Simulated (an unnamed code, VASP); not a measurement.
YbCu4I in VASP and in the unnamed code

```xyz
6
Lattice="0.0000 3.8302 3.8302 3.8302 0.0000 3.8302 3.8302 3.8302 0.0000" Properties=species:S:1:pos:R:3 pbc="T T T"
Cu    4.7908    4.7908    4.7908
Cu    4.7908    2.8696    2.8696
Cu    2.8696    2.8696    4.7908
Cu    2.8696    4.7908    2.8696
I     0.0000    0.0000    0.0000
Yb    1.9151    1.9151    1.9151
```

Alike in both runs: task single point; functional r2SCAN; k mesh 5 × 5 × 5; no spin polarisation.

|  | VASP | unnamed code |
| --- | --- | --- |
| version | VASP 6.6.1 | unnamed code |
| potentials or method | VASP PAW PBE potentials, release 64 (Cu, I, Yb) | PAW plane waves |
| plane-wave cutoff (eV) | 520 | 500 |
| occupations | fermi-dirac, width 0.1 eV | fermi-dirac |
| valence electrons in the cell | 75 | 117 |

The unnamed code gave:

* pressure (GPa): -5.7
* rms of the force components (eV/Å): 0.028

Q: What did VASP give for the same quantities?

A: Pressure (GPa): -5.6; rms of the force components (eV/Å): 0.030.

VASP's potentials were made for PBE, not for r2SCAN. Atom by atom the forces differ by 0.001 eV/Å (rms over components). VASP's potentials hold 75 valence electrons a cell and the unnamed code's 117, so a difference there can come from the potentials and not from the codes.

Neither program's run includes spin-orbit coupling.
